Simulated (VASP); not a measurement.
# TiN: single point with LDA

The system is TiN.

```
Ti N
1.0
     0.00000    2.14688    2.14688
     2.14688    0.00000    2.14688
     2.14688    2.14688    0.00000
Ti N
1 1
Direct
  0.00000 0.00000 0.00000
  0.50000 0.50000 0.50000
```

```yaml
Program: VASP 6.6.1
Task: single point
Functional: LDA
Potentials_or_basis: VASP PAW LDA potentials, release 64 (Ti_sv, N)
Cutoff: 600 eV
k_mesh: 12 × 12 × 12
Occupations: methfessel-paxton, width 0.05 eV
Spin: no spin polarisation
Dipole_correction: no
Further_INCAR_settings: ALGO = Normal; EDIFF = 1e-06; NBANDS = 16
```

```
Pressure               : -22.3 GPa
Band gap on the k mesh : zero (an odd number of electrons rules out a gap without spin polarisation)
```

Levels at points of the mesh, in eV from the Fermi level:
```csv
k point,band 7,band 8,band 9,band 10,band 11,band 12
"(0.00, 0.00, 0.00)",-1.88,-1.88,-0.55,-0.55,-0.55,0.58
"(0.50, 0.00, 0.00)",-5.21,-5.21,1.64,1.64,2.29,5.53
"(0.50, 0.50, 0.00)",-3.06,-3.06,-2.88,1.59,2.31,2.31
```

Run time: 15 s on 1 thread of Intel Xeon 8481C (shared host), peak memory 0.15 GiB.

Caveat: the cell stands under tension; an odd number of electrons without spin polarisation forces a metal; a magnetic or distorted state may lie lower.
